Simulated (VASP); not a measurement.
# Ho3N (P4/mmm) in VASP: single point with PBE

Aim: the single point of Ho3N with PBE.

Program: VASP 6.6.1. These are calculated values, not measurements. Logs are shortened: lines on timing, memory, paths and dates and some standing lists are left out, and cuts for length are marked.

## (1) The cell of the first run

Symmetry: P4/mmm, No. 123, tetragonal system. The conventional cell has a = 5.560 Å, b = 5.560 Å, c = 3.086 Å, α = 90.00°, β = 90.00°, γ = 90.00°. Ho (site symmetry mmm) has 4 Ho at 2.78 to 3.09 Å and 4 N at 3.18 Å within 3.7 Å. Within 3.7 Å of Ho (site symmetry 4/mmm) lie 6 Ho at 2.78 to 3.09 Å. N (site symmetry 4/mmm) has 2 N at 3.09 Å and 16 Ho at 3.18 to 4.22 Å within 4.3 Å.

The cell was generated, and may not be a known phase.

## (2) Single point, PBE

Contents of INCAR:

```
PREC = Accurate ; ENCUT = 600
EDIFF = 1E-6 ; ISMEAR = 0
SIGMA = 0.2 ; LREAL = False
LASPH = True ; NELM = 200
ALGO = Normal ; ISIF = 2
LWAVE = False ; LCHARG = False
GGA = PE ; NBANDS = 24
GGA_COMPAT = False ; LMAXMIX = 6
```

Contents of KPOINTS:

```
regular mesh
0
Gamma
  4 4 6
```

Contents of POSCAR:

```
Ho3N
1.0
    5.5600198918      0.0000000000      0.0000000000
    0.0000000000      5.5600198918      0.0000000000
    0.0000000000      0.0000000000      3.0859782461
Ho N
3 1
Direct
    0.0000000000      0.5000000000      0.5000000000
    0.5000000000      0.0000000000      0.5000000000
    0.0000000000      0.0000000000      0.5000000000
    0.5000000000      0.5000000000      0.0000000000
```

Potentials or basis: VASP PAW PBE potentials, release 64 (Ho_3, N), 4f in core.

The run is started by

```console
> cat potpaw_PBE.64/Ho_3/POTCAR potpaw_PBE.64/N/POTCAR > POTCAR
> mpirun -np 1 vasp_std > vasp.out
```

OUTCAR:

```text
PREC = Accurate
   ENCUT = 600
   EDIFF = 1E-6
   ISMEAR = 0
   LREAL = False
   LASPH = True
   NELM = 200
   ISIF = 2
   GGA = PE

 ion  position               nearest neighbor table
   1  0.000  0.500  0.500-   3 2.78   3 2.78
   2  0.500  0.000  0.500-   3 2.78   3 2.78
   3  0.000  0.000  0.500-   1 2.78   2 2.78   1 2.78   2 2.78
   4  0.500  0.500  0.000-

  LATTYP: Found a simple tetragonal cell.
 ALAT       =     5.5600198918
 C/A-ratio  =     0.5550300729

  Lattice vectors:

 A1 = (   5.5600198918,   0.0000000000,   0.0000000000)
 A2 = (   0.0000000000,   5.5600198918,   0.0000000000)
 A3 = (   0.0000000000,   0.0000000000,   3.0859782461)

Analysis of symmetry for initial positions (statically):
=====================================================================
 Subroutine PRICEL returns:
 Original cell was already a primitive cell.

 Routine SETGRP: Setting up the symmetry group for a
 simple tetragonal supercell.

 Subroutine GETGRP returns: Found 16 space group operations
 (whereof 16 operations were pure point group operations)
 out of a pool of 16 trial point group operations.

The static configuration has the point symmetry D_4h.

Analysis of symmetry for dynamics (positions and initial velocities):
=====================================================================
 Subroutine PRICEL returns:
 Original cell was already a primitive cell.

 Routine SETGRP: Setting up the symmetry group for a
 simple tetragonal supercell.

 Subroutine GETGRP returns: Found 16 space group operations
 (whereof 16 operations were pure point group operations)
 out of a pool of 16 trial point group operations.

The dynamic configuration has the point symmetry D_4h.

 Subroutine INISYM returns: Found 16 space group operations
 (whereof 16 operations are pure point group operations),
 and found     1 'primitive' translations

----------------------------------------------------------------------------------------

                                     Primitive cell

  volume of cell :      95.3994

  direct lattice vectors                    reciprocal lattice vectors
     5.560019892  0.000000000  0.000000000     0.179855472  0.000000000  0.000000000
     0.000000000  5.560019892  0.000000000     0.000000000  0.179855472  0.000000000
     0.000000000  0.000000000  3.085978246     0.000000000  0.000000000  0.324046354

  length of vectors
     5.560019892  5.560019892  3.085978246     0.179855472  0.179855472  0.324046354

  position of ions in fractional coordinates (direct lattice)
     0.000000000  0.500000000  0.500000000
     0.500000000  0.000000000  0.500000000
     0.000000000  0.000000000  0.500000000
     0.500000000  0.500000000  0.000000000

  ion indices of the primitive-cell ions
   primitive index   ion index
                 1           1
                 2           2
                 3           3
                 4           4

----------------------------------------------------------------------------------------

 KPOINTS: regular mesh

Automatic generation of k-mesh.
 Grid dimensions read from file:
 generate k-points for:    4    4    6

 Generating k-lattice:

  Cartesian coordinates                     Fractional coordinates (reciprocal lattice)
     0.044963868  0.000000000  0.000000000     0.250000000  0.000000000  0.000000000
     0.000000000  0.044963868  0.000000000     0.000000000  0.250000000  0.000000000
     0.000000000  0.000000000  0.054007726     0.000000000  0.000000000  0.166666667

  Length of vectors
     0.044963868  0.044963868  0.054007726

  Shift w.r.t. Gamma in fractional coordinates (k-lattice)
     0.000000000  0.000000000  0.000000000

 Subroutine IBZKPT returns following result:
 ===========================================

 Found     24 irreducible k-points:

 Following reciprocal coordinates:
            Coordinates               Weight
  0.000000  0.000000  0.000000      1.000000
  0.250000  0.000000  0.000000      4.000000
  0.500000  0.000000  0.000000      2.000000
  0.250000  0.250000  0.000000      4.000000
  0.500000  0.250000  0.000000      4.000000
  0.500000  0.500000  0.000000      1.000000
[... 16 lines left out ...]
  0.500000  0.250000  0.500000      4.000000
  0.500000  0.500000  0.500000      1.000000
   k-points           NKPTS =     24   k-points in BZ     NKDIM =     24   number of bands    NBANDS=     24
   number of dos      NEDOS =    301   number of ions     NIONS =      4
   total plane-waves  NPLWV =  64512
   dimension x,y,z NGX =    48 NGY =   48 NGZ =   28
   dimension x,y,z NGXF=    96 NGYF=   96 NGZF=   56
   ions per type =               3   1
   NGX,Y,Z   is equivalent  to a cutoff of  14.35, 14.35, 15.08 a.u.
   NGXF,Y,Z  is equivalent  to a cutoff of  28.70, 28.70, 30.17 a.u.
 SYSTEM =  unknown system
   PREC   = accura    normal or accurate (medium, high low for compatibility)
   ISTART =      0    job   : 0-new  1-cont  2-samecut
   ICHARG =      2    charge: 1-file 2-atom 10-const
   ISPIN  =      1    spin polarized calculation?
   LNONCOLLINEAR =      F non collinear calculations
   LSORBIT =      F    spin-orbit coupling
   LASPH  =      T    aspherical Exc in radial PAW
   ENCUT  =  600.0 eV  44.10 Ry    6.64 a.u.  11.10 11.10  6.16*2*pi/ulx,y,z
   NELM   =    200;   NELMIN=  2; NELMDL= -5     # of ELM steps
   EDIFF  = 0.1E-05   stopping-criterion for ELM
   LREAL  =      F    real-space projection
   EDIFFG = 0.1E-04   stopping-criterion for IOM
   NSW    =      0    number of steps for IOM
   IBRION =     -1    ionic relax: 0-MD 1-quasi-New 2-CG
   NFREE  =      0    steps in history (QN), initial steepest desc. (CG)
   ISIF   =      2    stress and relaxation
   ISYM   =      2    0-nonsym 1-usesym 2-fastsym
   POTIM  = 0.5000    time-step for ionic-motion
   TEBEG  =    0.0;   TEEND  =   0.0 temperature during run
   PSTRESS=    0.0 pullay stress
   NELECT =      32.0000    total number of electrons
   NUPDOWN=      -1.0000    fix difference up-down
   EMIN   =  10.00;   EMAX   =-10.00  energy-range for DOS
   EFERMI =   0.00;   METHOD = LEGACY
   ISMEAR =     0;   SIGMA  =   0.20  broadening in eV -4-tet -1-fermi 0-gaus
   EFERMI_NEDOS =   21; number of points for ismear=-14 and -15
   IALGO  =     38    algorithm
   IMIX   =      4    mixing-type and parameters
     AMIX     =   0.40;   BMIX     =  1.00
     AMIX_MAG =   1.60;   BMIX_MAG =  1.00
  volume/ion in A,a.u.               =      23.85       160.95
  Fermi-wavevector in a.u.,A,eV,Ry     =   1.137478  2.149522 17.603980  1.293856
  Thomas-Fermi vector in A             =   2.274183
   LORBIT       =      0    0 simple, 1 ext, 2 COOP (PROOUT), +10 PAW based schemes
   GGA     = PE    functional components
   LHFCALC =     F    Hartree Fock is set to
   AEXX    =    0.0000 exact exchange contribution
   IVDW    =     0    specifies the selected vdW correction
   LEPSILON=     F    determine dielectric tensor
   LRPA    =     F    only Hartree local field effects (RPA)
 non-spin polarized calculation
 Gauss-broadening in eV      SIGMA  =   0.20
  energy-cutoff  :      600.00
  volume of cell :       95.40
 maximum number of plane-waves:      3216
 NGX is ok and might be reduce to    48
   NGX = 23   NGY = 23   NGZ = 13

 number of electron      31.9999999 magnetization

 Free energy of the ion-electron system (eV)
  ---------------------------------------------------
  ext. energy  EPLUGINS =         0.00000000
  ---------------------------------------------------
  free energy    TOTEN  =       -16.30962012 eV

  energy without entropy =      -16.19445333  energy(sigma->0) =      -16.25203673

 E-fermi :   2.8570     XC(G=0): -10.1749

 val. band max:        2.8466875891   @ k =   0.5000   0.0000   0.1667
 cond. band min:       2.8603652346   @ k =   0.2500   0.0000   0.3333
 fundamental gap:      0.0136776455
 Fermi energy:         2.8569681226

 k-point     1 :       0.0000    0.0000    0.0000
  band No.  band energies     occupation
      1     -22.3437      2.00000
      2     -22.3437      2.00000
      3     -21.0974      2.00000
      4     -21.0974      2.00000
      5     -20.7474      2.00000
      6     -20.6860      2.00000
[... 16 lines left out ...]
     23       6.3934      0.00000
     24       6.3934      0.00000

 k-point     2 :       0.2500    0.0000    0.0000
  band No.  band energies     occupation
      1     -22.3370      2.00000
      2     -22.0472      2.00000
      3     -21.1063      2.00000
      4     -21.1024      2.00000
      5     -20.7341      2.00000
      6     -20.6885      2.00000
[... 16 lines left out ...]
     23       6.2666      0.00000
     24       6.5012      0.00000

 k-point     3 :       0.5000    0.0000    0.0000
  band No.  band energies     occupation
      1     -22.3304      2.00000
      2     -21.4776      2.00000
      3     -21.1965      2.00000
      4     -21.1074      2.00000
      5     -20.7769      2.00000
      6     -20.7177      2.00000
[... 16 lines left out ...]
     23       5.9041      0.00000
     24       7.6837      0.00000

 k-point     4 :       0.2500    0.2500    0.0000
  band No.  band energies     occupation
      1     -22.0539      2.00000
      2     -22.0263      2.00000
      3     -21.1426      2.00000
      4     -21.0729      2.00000
      5     -20.7215      2.00000
      6     -20.6899      2.00000
[... 16 lines left out ...]
     23       6.3656      0.00000
     24       6.4866      0.00000

 k-point     5 :       0.5000    0.2500    0.0000
  band No.  band energies     occupation
      1     -22.0338      2.00000
      2     -21.4766      2.00000
      3     -21.1866      2.00000
      4     -21.0833      2.00000
      5     -20.8156      2.00000
      6     -20.7059      2.00000
[... 16 lines left out ...]
     23       6.3234      0.00000
     24       7.7501      0.00000

 k-point     6 :       0.5000    0.5000    0.0000
  band No.  band energies     occupation
      1     -21.5224      2.00000
      2     -21.4319      2.00000
      3     -21.1808      2.00000
      4     -21.0409      2.00000
      5     -20.8684      2.00000
      6     -20.8684      2.00000
[... 16 lines left out ...]
     23       6.4337      0.00000
     24       7.2867      0.00000
[... 379 lines left out ...]
 k-point    21 :       0.5000    0.0000    0.5000
  band No.  band energies     occupation
      1     -22.1666      2.00000
      2     -21.7952      2.00000
      3     -21.7490      2.00000
      4     -21.3453      2.00000
      5     -21.0576      2.00000
      6     -21.0290      2.00000
[... 16 lines left out ...]
     23       6.0792      0.00000
     24       7.3165      0.00000

 k-point    22 :       0.2500    0.2500    0.5000
  band No.  band energies     occupation
      1     -21.8956      2.00000
      2     -21.8720      2.00000
      3     -21.8036      2.00000
      4     -21.7399      2.00000
      5     -21.0297      2.00000
      6     -21.0101      2.00000
[... 16 lines left out ...]
     23       6.0636      0.00000
     24       6.8452      0.00000

 k-point    23 :       0.5000    0.2500    0.5000
  band No.  band energies     occupation
      1     -21.8782      2.00000
      2     -21.7726      2.00000
      3     -21.7486      2.00000
      4     -21.3445      2.00000
      5     -21.0558      2.00000
      6     -21.0473      2.00000
[... 16 lines left out ...]
     23       5.7610      0.00000
     24       5.8650      0.00000

 k-point    24 :       0.5000    0.5000    0.5000
  band No.  band energies     occupation
      1     -21.7483      2.00000
      2     -21.7483      2.00000
      3     -21.3831      2.00000
      4     -21.3070      2.00000
      5     -21.0843      2.00000
      6     -21.0409      2.00000
[... 16 lines left out ...]
     23       5.6666      0.00000
     24       6.5382      0.00000

------------------------ aborting loop because EDIFF is reached ----------------------------------------

  FORCE on cell =-STRESS in cart. coord.  units (eV):
  Direction    XX          YY          ZZ          XY          YZ          ZX
  --------------------------------------------------------------------------------------
  -------------------------------------------------------------------------------------
  Total        0.3688730      0.3688730      0.5656203      0.0000000     -0.0000000     -0.0000000
  in kB        6.1950077      6.1950077      9.4992653      0.0000000     -0.0000000     -0.0000000
  external PRESSURE =       7.2964269 kB  Pullay stress =       0.0000000 kB

 VOLUME and BASIS-vectors are now :
 -----------------------------------------------------------------------------
  energy-cutoff  :      600.00
  volume of cell :       95.40
      direct lattice vectors                 reciprocal lattice vectors
     5.560019892  0.000000000  0.000000000     0.179855472  0.000000000  0.000000000
     0.000000000  5.560019892  0.000000000     0.000000000  0.179855472  0.000000000
     0.000000000  0.000000000  3.085978246     0.000000000  0.000000000  0.324046354

 POSITION                                       TOTAL-FORCE (eV/Angst)
 -----------------------------------------------------------------------------------
      0.00000      2.78001      1.54299         0.000000      0.000000      0.000000
      2.78001      0.00000      1.54299         0.000000      0.000000      0.000000
      0.00000      0.00000      1.54299         0.000000      0.000000      0.000000
      2.78001      2.78001      0.00000         0.000000      0.000000      0.000000
 -----------------------------------------------------------------------------------
    total drift:                                0.000000      0.000000     -0.000000

  FREE ENERGIE OF THE ION-ELECTRON SYSTEM (eV)
  ---------------------------------------------------
  free  energy   TOTEN  =       -16.3096201189 eV

  energy  without entropy=      -16.1944533332  energy(sigma->0) =      -16.25203673
```

Wall time 38 s (1 thread of Intel Xeon 6975P-C (Granite Rapids), shared host); peak memory 0.27 GiB.

Results:

```
Free energy            : -16.3096 eV
Pressure               : 0.7 GPa
Band gap on the k mesh : zero (bands 16 and 17 overlap by 1.32 eV)
```

Caveat: spin-orbit coupling is left out, which moves the levels of the heavy elements; the 4f electrons are frozen in the core, so they carry no moment and show no levels; the run has no spin polarisation.
